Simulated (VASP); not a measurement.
# TlCl (Pm-3m) in VASP: notebook

The runs below take TlCl through single point, with LDA, PBEsol.

Everything below comes from runs of VASP 6.6.1. Logs are shortened: lines on timing, memory, paths and dates and some standing lists are left out, and cuts for length are marked.

## (1) The cell of the first run

The structure is cubic, space group Pm-3m (No. 221). Conventional cell: a = 3.694 Å, b = 3.694 Å, c = 3.694 Å, α = 90.00°, β = 90.00°, γ = 90.00°. Tl (site symmetry m-3m) has 8 Cl at 3.20 Å and 6 Tl at 3.69 Å within 4.2 Å. Within 4.2 Å of Cl (site symmetry m-3m) lie 8 Tl at 3.20 Å and 6 Cl at 3.69 Å.

## (2) Single point, LDA

Contents of INCAR:

```
  PREC = Accurate
  ENCUT = 500
  EDIFF = 1E-6
  ISMEAR = -1
  SIGMA = 0.05
  LREAL = F
  LASPH = T
  NELM = 120
  ALGO = Normal
  ISIF = 2
  LWAVE = F
  LCHARG = T
  LELF = T
  LVHAR = T
  NBANDS = 17
  GGA_COMPAT = F
```

Contents of KPOINTS:

```
regular mesh
0
Gamma
  7 7 7
```

Contents of POSCAR:

```
TlCl
1.0
    3.6936289739      0.0000000000      0.0000000000
    0.0000000000      3.6936289739      0.0000000000
    0.0000000000      0.0000000000      3.6936289739
Tl Cl
1 1
Direct
    0.0000000000      0.0000000000      0.0000000000
    0.5000000000      0.5000000000      0.5000000000
```

Potentials or basis: VASP PAW LDA potentials, release 64 (Tl_d, Cl).

The run is started by

```console
$ cat potpaw_LDA.64/Tl_d/POTCAR potpaw_LDA.64/Cl/POTCAR > POTCAR
$ mpirun -np 1 vasp_std > vasp.out
```

OUTCAR:

```text
PREC = Accurate
   ENCUT = 500
   EDIFF = 1E-6
   ISMEAR = -1
   LREAL = F
   LASPH = T
   NELM = 120
   ISIF = 2

 ion  position               nearest neighbor table
   1  0.000  0.000  0.000-   2 3.20   2 3.20   2 3.20   2 3.20   2 3.20   2 3.20   2 3.20   2 3.20

   2  0.500  0.500  0.500-   1 3.20   1 3.20   1 3.20   1 3.20   1 3.20   1 3.20   1 3.20   1 3.20

  LATTYP: Found a simple cubic cell.
 ALAT       =     3.6936289739

  Lattice vectors:

 A1 = (   3.6936289739,   0.0000000000,   0.0000000000)
 A2 = (   0.0000000000,   3.6936289739,   0.0000000000)
 A3 = (   0.0000000000,   0.0000000000,   3.6936289739)

Analysis of symmetry for initial positions (statically):
=====================================================================
 Subroutine PRICEL returns:
 Original cell was already a primitive cell.

 Routine SETGRP: Setting up the symmetry group for a
 simple cubic supercell.

 Subroutine GETGRP returns: Found 48 space group operations
 (whereof 48 operations were pure point group operations)
 out of a pool of 48 trial point group operations.

The static configuration has the point symmetry O_h .

Analysis of symmetry for dynamics (positions and initial velocities):
=====================================================================
 Subroutine PRICEL returns:
 Original cell was already a primitive cell.

 Routine SETGRP: Setting up the symmetry group for a
 simple cubic supercell.

 Subroutine GETGRP returns: Found 48 space group operations
 (whereof 48 operations were pure point group operations)
 out of a pool of 48 trial point group operations.

The dynamic configuration has the point symmetry O_h .

 Subroutine INISYM returns: Found 48 space group operations
 (whereof 48 operations are pure point group operations),
 and found     1 'primitive' translations

----------------------------------------------------------------------------------------

                                     Primitive cell

  volume of cell :      50.3918

  direct lattice vectors                    reciprocal lattice vectors
     3.693628974  0.000000000  0.000000000     0.270736451  0.000000000  0.000000000
     0.000000000  3.693628974  0.000000000     0.000000000  0.270736451  0.000000000
     0.000000000  0.000000000  3.693628974     0.000000000  0.000000000  0.270736451

  length of vectors
     3.693628974  3.693628974  3.693628974     0.270736451  0.270736451  0.270736451

  position of ions in fractional coordinates (direct lattice)
     0.000000000  0.000000000  0.000000000
     0.500000000  0.500000000  0.500000000

  ion indices of the primitive-cell ions
   primitive index   ion index
                 1           1
                 2           2

----------------------------------------------------------------------------------------

 KPOINTS: regular mesh

Automatic generation of k-mesh.
 Grid dimensions read from file:
 generate k-points for:    7    7    7

 Generating k-lattice:

  Cartesian coordinates                     Fractional coordinates (reciprocal lattice)
     0.038676636  0.000000000  0.000000000     0.142857143  0.000000000  0.000000000
     0.000000000  0.038676636  0.000000000     0.000000000  0.142857143  0.000000000
     0.000000000  0.000000000  0.038676636     0.000000000  0.000000000  0.142857143

  Length of vectors
     0.038676636  0.038676636  0.038676636

  Shift w.r.t. Gamma in fractional coordinates (k-lattice)
     0.000000000  0.000000000  0.000000000

 Subroutine IBZKPT returns following result:
 ===========================================

 Found     20 irreducible k-points:

 Following reciprocal coordinates:
            Coordinates               Weight
  0.000000  0.000000  0.000000      1.000000
  0.142857  0.000000  0.000000      6.000000
  0.285714  0.000000  0.000000      6.000000
  0.428571  0.000000  0.000000      6.000000
  0.142857  0.142857  0.000000     12.000000
  0.285714  0.142857  0.000000     24.000000
[... 12 lines left out ...]
  0.428571  0.428571  0.285714     24.000000
  0.428571  0.428571  0.428571      8.000000
   k-points           NKPTS =     20   k-points in BZ     NKDIM =     20   number of bands    NBANDS=     17
   number of dos      NEDOS =    301   number of ions     NIONS =      2
   total plane-waves  NPLWV =  21952
   dimension x,y,z NGX =    28 NGY =   28 NGZ =   28
   dimension x,y,z NGXF=    56 NGYF=   56 NGZF=   56
   ions per type =               1   1
   NGX,Y,Z   is equivalent  to a cutoff of  12.60, 12.60, 12.60 a.u.
   NGXF,Y,Z  is equivalent  to a cutoff of  25.20, 25.20, 25.20 a.u.
 SYSTEM =  unknown system
   PREC   = accura    normal or accurate (medium, high low for compatibility)
   ISTART =      0    job   : 0-new  1-cont  2-samecut
   ICHARG =      2    charge: 1-file 2-atom 10-const
   ISPIN  =      1    spin polarized calculation?
   LNONCOLLINEAR =      F non collinear calculations
   LSORBIT =      F    spin-orbit coupling
   LASPH  =      T    aspherical Exc in radial PAW
   ENCUT  =  500.0 eV  36.75 Ry    6.06 a.u.   6.73  6.73  6.73*2*pi/ulx,y,z
   NELM   =    120;   NELMIN=  2; NELMDL= -5     # of ELM steps
   EDIFF  = 0.1E-05   stopping-criterion for ELM
   LREAL  =      F    real-space projection
   EDIFFG = 0.1E-04   stopping-criterion for IOM
   NSW    =      0    number of steps for IOM
   IBRION =     -1    ionic relax: 0-MD 1-quasi-New 2-CG
   NFREE  =      0    steps in history (QN), initial steepest desc. (CG)
   ISIF   =      2    stress and relaxation
   ISYM   =      2    0-nonsym 1-usesym 2-fastsym
   POTIM  = 0.5000    time-step for ionic-motion
   TEBEG  =    0.0;   TEEND  =   0.0 temperature during run
   PSTRESS=    0.0 pullay stress
   NELECT =      20.0000    total number of electrons
   NUPDOWN=      -1.0000    fix difference up-down
   EMIN   =  10.00;   EMAX   =-10.00  energy-range for DOS
   EFERMI =   0.00;   METHOD = LEGACY
   ISMEAR =    -1;   SIGMA  =   0.05  broadening in eV -4-tet -1-fermi 0-gaus
   EFERMI_NEDOS =   21; number of points for ismear=-14 and -15
   IALGO  =     38    algorithm
   IMIX   =      4    mixing-type and parameters
     AMIX     =   0.40;   BMIX     =  1.00
     AMIX_MAG =   1.60;   BMIX_MAG =  1.00
  volume/ion in A,a.u.               =      25.20       170.03
  Fermi-wavevector in a.u.,A,eV,Ry     =   1.203090  2.273511 19.693430  1.447426
  Thomas-Fermi vector in A             =   2.338853
   LORBIT       =      0    0 simple, 1 ext, 2 COOP (PROOUT), +10 PAW based schemes
   GGA     = CA    functional components
   LHFCALC =     F    Hartree Fock is set to
   AEXX    =    0.0000 exact exchange contribution
   IVDW    =     0    specifies the selected vdW correction
   LEPSILON=     F    determine dielectric tensor
   LRPA    =     F    only Hartree local field effects (RPA)
 non-spin polarized calculation
  energy-cutoff  :      500.00
  volume of cell :       50.39
 maximum number of plane-waves:      1309
 NGX is ok and might be reduce to    28
   NGX = 13   NGY = 13   NGZ = 13

 number of electron      19.9999999 magnetization

 Free energy of the ion-electron system (eV)
  ---------------------------------------------------
  ext. energy  EPLUGINS =         0.00000000
  ---------------------------------------------------
  free energy    TOTEN  =        -7.00691390 eV

  energy without entropy =       -7.00691390  energy(sigma->0) =       -7.00691390

 E-fermi :   4.6237     XC(G=0): -10.1299

 val. band max:        3.5792580263   @ k =   0.4286   0.0000   0.0000
 cond. band min:       5.7876741079   @ k =   0.4286   0.0000   0.0000
 fundamental gap:      2.2084160816
 Fermi energy:         4.6237487426

 k-point     1 :       0.0000    0.0000    0.0000
  band No.  band energies     occupation
      1     -10.6209      2.00000
      2      -6.3973      2.00000
      3      -6.3973      2.00000
      4      -6.0553      2.00000
      5      -6.0553      2.00000
      6      -6.0553      2.00000
[... 9 lines left out ...]
     16      17.4065      0.00000
     17      18.0271      0.00000

 k-point     2 :       0.1429    0.0000    0.0000
  band No.  band energies     occupation
      1     -10.5546      2.00000
      2      -6.3928      2.00000
      3      -6.3521      2.00000
      4      -6.0795      2.00000
      5      -6.0795      2.00000
      6      -6.0530      2.00000
[... 9 lines left out ...]
     16      17.8645      0.00000
     17      17.9489      0.00000

 k-point     3 :       0.2857    0.0000    0.0000
  band No.  band energies     occupation
      1     -10.3968      2.00000
      2      -6.3825      2.00000
      3      -6.2574      2.00000
      4      -6.1329      2.00000
      5      -6.1329      2.00000
      6      -6.0481      2.00000
[... 9 lines left out ...]
     16      16.5917      0.00000
     17      17.9041      0.00000

 k-point     4 :       0.4286    0.0000    0.0000
  band No.  band energies     occupation
      1     -10.2601      2.00000
      2      -6.3743      2.00000
      3      -6.1920      2.00000
      4      -6.1748      2.00000
      5      -6.1748      2.00000
      6      -6.0441      2.00000
[... 9 lines left out ...]
     16      17.3271      0.00000
     17      17.8358      0.00000
[... 263 lines left out ...]
      1     -10.0284      2.00000
      2      -6.2728      2.00000
      3      -6.2147      2.00000
      4      -6.1228      2.00000
      5      -6.1201      2.00000
      6      -6.0300      2.00000
[... 9 lines left out ...]
     16      15.7099      0.00000
     17      19.8793      0.00000

 k-point    19 :       0.4286    0.4286    0.2857
  band No.  band energies     occupation
      1      -9.9481      2.00000
      2      -6.2822      2.00000
      3      -6.2639      2.00000
      4      -6.1867      2.00000
      5      -6.0748      2.00000
      6      -5.9690      2.00000
[... 9 lines left out ...]
     16      16.1155      0.00000
     17      20.3941      0.00000

 k-point    20 :       0.4286    0.4286    0.4286
  band No.  band energies     occupation
      1      -9.8494      2.00000
      2      -6.3288      2.00000
      3      -6.3288      2.00000
      4      -6.2841      2.00000
      5      -5.9663      2.00000
      6      -5.9663      2.00000
[... 9 lines left out ...]
     16      16.5778      0.00000
     17      21.2715      0.00000

------------------------ aborting loop because EDIFF is reached ----------------------------------------

  FORCE on cell =-STRESS in cart. coord.  units (eV):
  Direction    XX          YY          ZZ          XY          YZ          ZX
  --------------------------------------------------------------------------------------
  -------------------------------------------------------------------------------------
  Total        0.0003454      0.0003454      0.0003454     -0.0000000     -0.0000000     -0.0000000
  in kB        0.0109814      0.0109814      0.0109814     -0.0000000     -0.0000000     -0.0000000
  external PRESSURE =       0.0109814 kB  Pullay stress =       0.0000000 kB

 VOLUME and BASIS-vectors are now :
 -----------------------------------------------------------------------------
  energy-cutoff  :      500.00
  volume of cell :       50.39
      direct lattice vectors                 reciprocal lattice vectors
     3.693628974  0.000000000  0.000000000     0.270736451  0.000000000  0.000000000
     0.000000000  3.693628974  0.000000000     0.000000000  0.270736451  0.000000000
     0.000000000  0.000000000  3.693628974     0.000000000  0.000000000  0.270736451

 POSITION                                       TOTAL-FORCE (eV/Angst)
 -----------------------------------------------------------------------------------
      0.00000      0.00000      0.00000         0.000000      0.000000      0.000000
      1.84681      1.84681      1.84681         0.000000      0.000000      0.000000
 -----------------------------------------------------------------------------------
    total drift:                               -0.000000      0.000000      0.000000

  FREE ENERGIE OF THE ION-ELECTRON SYSTEM (eV)
  ---------------------------------------------------
  free  energy   TOTEN  =        -7.0069139037 eV

  energy  without entropy=       -7.0069139037  energy(sigma->0) =       -7.00691390
```

Wall time 6.1 s (1 thread of Intel Xeon 6975P-C (Granite Rapids), shared host); peak memory 0.14 GiB.

Results:

```
Free energy            : -7.0069 eV
Pressure               : 0.0 GPa
Band gap on the k mesh : 2.21 eV, direct
```

Caveat: spin-orbit coupling is left out, which moves the levels of the heavy elements. A k mesh can miss the band edges.

## (3) Single point, PBEsol

This run uses another cell than the first one, of 26.77 Å³/atom, 1.063 times its volume.

Contents of INCAR:

```
SYSTEM = TlCl
PREC     = Accurate       ! precision mode
ENCUT    = 500            ! plane-wave cutoff, eV
EDIFF    = 1E-6           ! SCF threshold, eV
ISMEAR   = -1             ! smearing method
SIGMA    = 0.05           ! smearing width, eV
LREAL    = .FALSE.        ! projectors in reciprocal space
LASPH    = .TRUE.         ! aspherical terms in the spheres
NELM     = 120            ! most SCF steps
ALGO     = Normal         ! electronic algorithm
ISIF     = 2              ! what is computed and relaxed
LWAVE    = .FALSE.        ! write WAVECAR
LCHARG   = .FALSE.        ! write CHGCAR
GGA      = PS             ! functional
NBANDS   = 17             ! bands
GGA_COMPAT= .FALSE.
```

Contents of KPOINTS:

```
Automatic mesh
0
G
  7 7 7
  0 0 0
```

Contents of POSCAR:

```
TlCl
1.0
    3.7690530765      0.0000000000      0.0000000000
    0.0000000000      3.7690530765      0.0000000000
    0.0000000000      0.0000000000      3.7690530765
Tl Cl
1 1
Direct
    0.0000000000      0.0000000000      0.0000000000
    0.5000000000      0.5000000000      0.5000000000
```

Potentials or basis: VASP PAW PBE potentials, release 64 (Tl_d, Cl).

The run is started by

```console
$ cat potpaw_PBE.64/Tl_d/POTCAR potpaw_PBE.64/Cl/POTCAR > POTCAR
$ mpirun -np 1 vasp_std > vasp.out
```

Run time: 6.8 s. Hardware: 1 thread of Intel Xeon 6975P-C (Granite Rapids), shared host; peak memory 0.16 GiB.

Results (log left out):

| Item | Value |
| --- | --- |
| Free energy | -6.4695 eV |
| Pressure | -0.1 GPa |
| Band gap on the k mesh | 2.35 eV, direct |

Levels at points of the mesh, in eV from the valence-band top:
| k point | band 8 | band 9 | band 10 | band 11 | band 12 | band 13 |
| --- | --- | --- | --- | --- | --- | --- |
| (0.00, 0.00, 0.00) | -1.58 | -1.58 | -1.58 | 7.75 | 7.75 | 8.15 |

Caveat: the PAW data sets were made with another functional, which shifts forces and pressure a little; spin-orbit coupling is left out, which moves the levels of the heavy elements. A k mesh can miss the band edges.
